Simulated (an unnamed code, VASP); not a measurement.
Ti2Co in VASP and in the unnamed code

```xyz
6
Lattice="0.0000 3.3650 3.3650 3.3650 0.0000 3.3650 3.3650 3.3650 0.0000" Properties=species:S:1:pos:R:3 pbc="T T T"
Ti    0.8413    0.8413    0.8413
Ti    0.8413    2.5238    2.5238
Ti    2.5238    2.5238    0.8413
Ti    2.5238    0.8413    2.5238
Co    3.3650    3.3650    3.3650
Co    5.0475    5.0475    5.0475
```

Alike in both runs: task single point; functional PBEsol; k mesh 10 × 10 × 10; occupations gaussian, width 0.1 eV; collinear spin.

```csv
,VASP,unnamed code
version,VASP 6.6.1,unnamed code
potentials or method,"VASP PAW PBE potentials, release 64 (Ti_sv, Co)","scalar-relativistic, plane waves, PAW"
plane-wave cutoff (eV),520,420
valence electrons in the cell,66,82
```

|  | VASP | unnamed code | unnamed code less VASP |
| --- | --- | --- | --- |
| gap on the k mesh at the Fermi level (eV) | none | none | - |
| pressure (GPa) | 15.9 | 16.0 | +0.09 |
| net moment per atom (μB) | 0.19 | 0.19 | +0.002 |
| size of the moment on the site where the two differ most (μB) | 0.52 | 0.54 | +0.021 |

VASP's potentials were made for PBE, not for PBEsol. Site moments also hang on the region over which each program counts them. A gap of «none» marks a metal or a gap that the smearing closes. With one functional, cell and mesh, what is left measures potentials, basis and numerics. VASP's potentials hold 66 valence electrons a cell and the unnamed code's 82, so a difference there can come from the potentials and not from the codes.

Time and hardware:

|  | VASP | unnamed code |
| --- | --- | --- |
| wall time | not given | 77 s |
| run on | 1 core | 1 thread |
| processor | Intel Xeon 6975P-C (Granite Rapids) | Arm Neoverse V1 |
| launch command | `mpirun -np 1 vasp_std > vasp.out` | `dft run input.yaml --threads 1 --pin off --max-ram 2560MiB --backend cpu --events-out ev --progress --plain --runs-dir out` |

Each time is that of a single run on a host shared with other jobs, which can slow it. A run may also have computed things that aren't shown. The unnamed code was a development build.
